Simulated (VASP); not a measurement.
# PtS2 (v_hb.a) in VASP: single point with PBE+D3(BJ)

Aim: the single point of PtS2 (v_hb.a) with PBE+D3(BJ).

Everything below comes from runs of VASP 6.6.1. Logs are shortened: lines on timing, memory, paths and dates and some standing lists are left out, and cuts for length are marked.

## Step 1: The cell of the first run

The cell holds a slab with vacuum, 9 atoms: a = 6.413 Å, b = 6.413 Å, c = 20.660 Å, α = 90.00°, β = 90.00°, γ = 120.00°.

## Step 2: Single point, PBE+D3(BJ)

INCAR

```
SYSTEM = PtS2
PREC = Accurate
ENCUT = 400
EDIFF = 1E-6
ISMEAR = 0
SIGMA = 0.04
LREAL = .False.
LASPH = .True.
NELM = 120
ALGO = Normal
ISIF = 2
LWAVE = .False.
LCHARG = .False.
LDIPOL = .True.
IDIPOL = 3
DIPOL = 0.5 0.5 0.426
GGA = PE
IVDW = 12
NBANDS = 43
GGA_COMPAT = .False.
NELMDL = -8
```

KPOINTS

```
regular mesh
0
Gamma
  6 6 1
  0 0 0
```

POSCAR

```
PtS2
1.0
    0.0000000300      6.4130040843      0.0000000000
   -5.5538244666     -3.2065020162      0.0000000000
    0.0000000000      0.0000000000     20.6600000000
S Pt
6 3
Direct
    0.6666670000      0.6666670000      0.3705412409
    0.3316689888      1.0049231741      0.3705405871
    0.9934192854      0.3316579410      0.3705400095
    0.3289174690      0.3381267709      0.4820887491
    1.0026469613      0.6694283971      0.4820856210
    0.6601874791      0.9956992660      0.4820826521
    0.3305865531      0.6677502545      0.4248937110
   -0.0027475007      0.0010857204      0.4268463697
    0.6639148309      0.3344094655      0.4274680388
```

Potentials or basis: VASP PAW PBE potentials, release 64 (S, Pt).

The run is started by

```console
> cat potpaw_PBE.64/S/POTCAR potpaw_PBE.64/Pt/POTCAR > POTCAR
> mpirun -np 1 vasp_std > vasp.out
```

OUTCAR:

```text
SYSTEM = PtS2
   PREC = Accurate
   ENCUT = 400
   EDIFF = 1E-6
   ISMEAR = 0
   LREAL = .False.
   LASPH = .True.
   NELM = 120
   ISIF = 2
   GGA = PE
   IVDW = 12
   NELMDL = -8
 IVDW          = 12

 ion  position               nearest neighbor table
   1  0.667  0.667  0.371-   9 2.43   8 2.43   7 2.43
   2  0.332  0.005  0.371-   9 2.43   8 2.43   7 2.43
   3  0.993  0.332  0.371-   9 2.43   8 2.43   7 2.43
   4  0.329  0.338  0.482-   7 2.42   8 2.43   9 2.44
   5  0.003  0.669  0.482-   7 2.42   8 2.43   9 2.44
   6  0.660  0.996  0.482-   7 2.42   8 2.43   9 2.44
   7  0.331  0.668  0.425-   6 2.42   5 2.42   4 2.42   1 2.43   3 2.43   2 2.43
   8  0.997  0.001  0.427-   3 2.43   2 2.43   1 2.43   5 2.43   4 2.43   6 2.43
   9  0.664  0.334  0.427-   2 2.43   1 2.43   3 2.43   6 2.44   4 2.44   5 2.44

  LATTYP: Found a hexagonal cell.
 ALAT       =     6.4130040843
 C/A-ratio  =     3.2215791115

  Lattice vectors:

 A1 = (   0.0000000300,   6.4130040843,   0.0000000000)
 A2 = (  -5.5538244666,  -3.2065020162,   0.0000000000)
 A3 = (   0.0000000000,   0.0000000000,  20.6600000000)

Analysis of symmetry for initial positions (statically):
=====================================================================
 Subroutine PRICEL returns:
 Original cell was already a primitive cell.

 Routine SETGRP: Setting up the symmetry group for a
 hexagonal supercell.

 Subroutine GETGRP returns: Found  1 space group operations
 (whereof  1 operations were pure point group operations)
 out of a pool of 24 trial point group operations.

The static configuration has the point symmetry C_1 .

Analysis of symmetry for dynamics (positions and initial velocities):
=====================================================================
 Subroutine PRICEL returns:
 Original cell was already a primitive cell.

 Routine SETGRP: Setting up the symmetry group for a
 hexagonal supercell.

 Subroutine GETGRP returns: Found  1 space group operations
 (whereof  1 operations were pure point group operations)
 out of a pool of 24 trial point group operations.

The dynamic configuration has the point symmetry C_1 .

 Subroutine INISYM returns: Found  1 space group operations
 (whereof  1 operations are pure point group operations),
 and found     1 'primitive' translations

----------------------------------------------------------------------------------------

                                     Primitive cell

  volume of cell :     735.8410

  direct lattice vectors                    reciprocal lattice vectors
     0.000000030  6.413004084  0.000000000    -0.090028052  0.155933162  0.000000000
    -5.553824467 -3.206502016  0.000000000    -0.180056105  0.000000001  0.000000000
     0.000000000  0.000000000 20.660000000     0.000000000  0.000000000  0.048402711

  length of vectors
     6.413004084  6.413004084 20.660000000     0.180056105  0.180056105  0.048402711

  position of ions in fractional coordinates (direct lattice)
     0.666667000  0.666667000  0.370541241
     0.331668989  0.004923174  0.370540587
     0.993419285  0.331657941  0.370540009
     0.328917469  0.338126771  0.482088749
     0.002646961  0.669428397  0.482085621
     0.660187479  0.995699266  0.482082652
     0.330586553  0.667750254  0.424893711
     0.997252499  0.001085720  0.426846370
     0.663914831  0.334409466  0.427468039

  ion indices of the primitive-cell ions
   primitive index   ion index
                 1           1
                 2           2
                 3           3
                 4           4
                 5           5
                 6           6
                 7           7
                 8           8
                 9           9

----------------------------------------------------------------------------------------

 KPOINTS: regular mesh

Automatic generation of k-mesh.
 Grid dimensions read from file:
 generate k-points for:    6    6    1

 Generating k-lattice:

  Cartesian coordinates                     Fractional coordinates (reciprocal lattice)
    -0.015004675  0.025988860  0.000000000     0.166666667  0.000000000  0.000000000
    -0.030009351  0.000000000  0.000000000    -0.000000000  0.166666667  0.000000000
     0.000000000  0.000000000  0.048402711     0.000000000  0.000000000  1.000000000

  Length of vectors
     0.030009351  0.030009351  0.048402711

  Shift w.r.t. Gamma in fractional coordinates (k-lattice)
     0.000000000  0.000000000  0.000000000

 Subroutine IBZKPT returns following result:
 ===========================================

 Found     20 irreducible k-points:

 Following reciprocal coordinates:
            Coordinates               Weight
  0.000000  0.000000  0.000000      1.000000
  0.166667  0.000000  0.000000      2.000000
  0.000000  0.166667  0.000000      2.000000
 -0.166667  0.166667  0.000000      2.000000
  0.333333  0.000000  0.000000      2.000000
  0.000000  0.333333  0.000000      2.000000
[... 12 lines left out ...]
  0.500000 -0.166667  0.000000      2.000000
  0.333333  0.333333  0.000000      2.000000
   k-points           NKPTS =     20   k-points in BZ     NKDIM =     20   number of bands    NBANDS=     43
   number of dos      NEDOS =    301   number of ions     NIONS =      9
   total plane-waves  NPLWV = 246960
   dimension x,y,z NGX =    42 NGY =   42 NGZ =  140
   dimension x,y,z NGXF=    84 NGYF=   84 NGZF=  280
   ions per type =               6   3
   NGX,Y,Z   is equivalent  to a cutoff of  10.89, 10.89, 11.27 a.u.
   NGXF,Y,Z  is equivalent  to a cutoff of  21.78, 21.78, 22.53 a.u.
 SYSTEM =  PtS2
   PREC   = accura    normal or accurate (medium, high low for compatibility)
   ISTART =      0    job   : 0-new  1-cont  2-samecut
   ICHARG =      2    charge: 1-file 2-atom 10-const
   ISPIN  =      1    spin polarized calculation?
   LNONCOLLINEAR =      F non collinear calculations
   LSORBIT =      F    spin-orbit coupling
   LASPH  =      T    aspherical Exc in radial PAW
   ENCUT  =  400.0 eV  29.40 Ry    5.42 a.u.  10.46 10.46 33.69*2*pi/ulx,y,z
   NELM   =    120;   NELMIN=  2; NELMDL= -8     # of ELM steps
   EDIFF  = 0.1E-05   stopping-criterion for ELM
   LREAL  =      F    real-space projection
   EDIFFG = 0.1E-04   stopping-criterion for IOM
   NSW    =      0    number of steps for IOM
   IBRION =     -1    ionic relax: 0-MD 1-quasi-New 2-CG
   NFREE  =      0    steps in history (QN), initial steepest desc. (CG)
   ISIF   =      2    stress and relaxation
   ISYM   =      2    0-nonsym 1-usesym 2-fastsym
   POTIM  = 0.5000    time-step for ionic-motion
   TEBEG  =    0.0;   TEEND  =   0.0 temperature during run
   PSTRESS=    0.0 pullay stress
   NELECT =      66.0000    total number of electrons
   NUPDOWN=      -1.0000    fix difference up-down
   EMIN   =  10.00;   EMAX   =-10.00  energy-range for DOS
   EFERMI =   0.00;   METHOD = LEGACY
   ISMEAR =     0;   SIGMA  =   0.04  broadening in eV -4-tet -1-fermi 0-gaus
   EFERMI_NEDOS =   21; number of points for ismear=-14 and -15
   IALGO  =     38    algorithm
   IMIX   =      4    mixing-type and parameters
     AMIX     =   0.40;   BMIX     =  1.00
     AMIX_MAG =   1.60;   BMIX_MAG =  1.00
  volume/ion in A,a.u.               =      81.76       551.74
  Fermi-wavevector in a.u.,A,eV,Ry     =   0.732816  1.384821  7.306587  0.537019
  Thomas-Fermi vector in A             =   1.825372
   LORBIT       =      0    0 simple, 1 ext, 2 COOP (PROOUT), +10 PAW based schemes
   GGA     = PE    functional components
   LHFCALC =     F    Hartree Fock is set to
   AEXX    =    0.0000 exact exchange contribution
   IVDW    =    12    specifies the selected vdW correction
   LEPSILON=     F    determine dielectric tensor
   LRPA    =     F    only Hartree local field effects (RPA)
 non-spin polarized calculation
 Gauss-broadening in eV      SIGMA  =   0.04
  energy-cutoff  :      400.00
  volume of cell :      735.84
 maximum number of plane-waves:     13459
 NGX is ok and might be reduce to    42
   NGX = 21   NGY = 21   NGZ = 67

 dipolmoment           0.000000      0.000000     -0.000464 electrons x Angstroem

 number of electron      65.9999996 magnetization

 dipolmoment           0.000000      0.000000      0.000311 electrons x Angstroem

 Free energy of the ion-electron system (eV)
  ---------------------------------------------------
  ext. energy  EPLUGINS =         0.00000000
  ---------------------------------------------------
  free energy    TOTEN  =       -46.07030788 eV

  energy without entropy =      -46.07030788  energy(sigma->0) =      -46.07030788

 E-fermi :  -3.3275     XC(G=0):  -2.9946

 val. band max:       -3.5228528530   @ k =   0.5000   0.0000   0.0000
 cond. band min:      -1.9864530075   @ k =   0.5000  -0.1667   0.0000
 fundamental gap:      1.5363998455
 Fermi energy:        -3.3275137944

 k-point     1 :       0.0000    0.0000    0.0000
  band No.  band energies     occupation
      1     -17.4464      2.00000
      2     -15.6813      2.00000
      3     -15.6811      2.00000
      4     -15.6728      2.00000
      5     -15.6727      2.00000
      6     -15.1135      2.00000
[... 35 lines left out ...]
     42       2.5444      0.00000
     43       2.8041      0.00000

 k-point     2 :       0.1667    0.0000    0.0000
  band No.  band energies     occupation
      1     -17.3441      2.00000
      2     -15.8154      2.00000
      3     -15.7240      2.00000
      4     -15.6895      2.00000
      5     -15.6283      2.00000
      6     -15.1547      2.00000
[... 35 lines left out ...]
     42       2.8203      0.00000
     43       2.9509      0.00000

 k-point     3 :       0.0000    0.1667    0.0000
  band No.  band energies     occupation
      1     -17.3441      2.00000
      2     -15.8154      2.00000
      3     -15.7240      2.00000
      4     -15.6895      2.00000
      5     -15.6283      2.00000
      6     -15.1547      2.00000
[... 35 lines left out ...]
     42       2.8202      0.00000
     43       2.9510      0.00000

 k-point     4 :      -0.1667    0.1667    0.0000
  band No.  band energies     occupation
      1     -17.3441      2.00000
      2     -15.8154      2.00000
      3     -15.7240      2.00000
      4     -15.6895      2.00000
      5     -15.6283      2.00000
      6     -15.1547      2.00000
[... 679 lines left out ...]
     42       2.4530      0.00000
     43       3.0411      0.00000

 k-point    19 :       0.5000   -0.1667    0.0000
  band No.  band energies     occupation
      1     -16.7905      2.00000
      2     -16.3499      2.00000
      3     -16.0471      2.00000
      4     -15.5940      2.00000
      5     -15.4890      2.00000
      6     -15.3537      2.00000
[... 35 lines left out ...]
     42       2.4530      0.00000
     43       3.0411      0.00000

 k-point    20 :       0.3333    0.3333    0.0000
  band No.  band energies     occupation
      1     -16.4310      2.00000
      2     -16.4172      2.00000
      3     -16.4094      2.00000
      4     -15.4771      2.00000
      5     -15.4725      2.00000
      6     -15.4673      2.00000
[... 35 lines left out ...]
     42       1.9898      0.00000
     43       3.5391      0.00000

------------------------ aborting loop because EDIFF is reached ----------------------------------------

 vacuum level on the upper side and lower side of the slab       (xc-potential included)        -0.074        -0.078

 Edisp (eV)   -2.29466

 E8    (eV) :    -0.9879

  FORCE on cell =-STRESS in cart. coord.  units (eV):
  Direction    XX          YY          ZZ          XY          YZ          ZX
  --------------------------------------------------------------------------------------
  -------------------------------------------------------------------------------------
  Total     -10.31937   -10.31977    -0.18629     0.00004     0.00031     0.00027
  in kB     -22.46879   -22.46967    -0.40562     0.00008     0.00067     0.00060
  external pressure =      -15.11 kB  Pullay stress =        0.00 kB

 VOLUME and BASIS-vectors are now :
 -----------------------------------------------------------------------------
  energy-cutoff  :      400.00
  volume of cell :      735.84
      direct lattice vectors                 reciprocal lattice vectors
     0.000000030  6.413004084  0.000000000    -0.090028052  0.155933162  0.000000000
    -5.553824467 -3.206502016  0.000000000    -0.180056105  0.000000001  0.000000000
     0.000000000  0.000000000 20.660000000     0.000000000  0.000000000  0.048402711

 POSITION                                       TOTAL-FORCE (eV/Angst)
 -----------------------------------------------------------------------------------
     -3.70255      2.13767      7.65538        -0.010050     -0.024591      0.030978
     -0.02734      2.11121      7.65537         0.026794      0.003647      0.030646
     -1.84197      5.30734      7.65536        -0.016882      0.020705      0.030829
     -1.87790      1.02514      9.95995         0.089841      0.110725      0.002437
     -3.71789     -2.12955      9.95989         0.051971     -0.134397      0.002913
     -5.52994      1.04107      9.95983        -0.141409      0.023587      0.003518
     -3.70857     -0.02109      8.77830         0.000394     -0.000009      0.102405
     -0.00603      6.39190      8.81865         0.000381      0.000081     -0.093030
     -1.85725      3.18540      8.83149        -0.001040      0.000251     -0.110696
 -----------------------------------------------------------------------------------
    total drift:                                0.000362      0.000864     -0.000398

  FREE ENERGIE OF THE ION-ELECTRON SYSTEM (eV)
  ---------------------------------------------------
  free  energy   TOTEN  =       -48.3649649047 eV

  energy  without entropy=      -48.3649649047  energy(sigma->0) =      -48.36496490

 vacuum level on the upper side and lower side of the slab         2.673         2.669
```

Run time: 14 min. Hardware: 1 thread of Intel Xeon Platinum 8259CL at 2.50GHz (Skylake/Cascade Lake), shared host; peak memory 0.72 GiB.

Results:

| Quantity | Value |
| --- | --- |
| Free energy | -48.3650 eV |
| Largest force | 0.144 eV/Å |
| Band gap on the k mesh | 1.54 eV |
| Dispersion energy per atom | -0.255 eV |

Forces in eV/Å, atoms in the order of the input:
```
S   -0.010 -0.025  0.031
S    0.027  0.004  0.031
S   -0.017  0.021  0.031
S    0.090  0.111  0.002
S    0.052 -0.134  0.003
S   -0.141  0.024  0.004
Pt   0.000  0.000  0.102
Pt   0.000  0.000 -0.093
Pt  -0.001  0.000 -0.111
```

Caveat: spin-orbit coupling is left out, which moves the levels of the heavy elements.
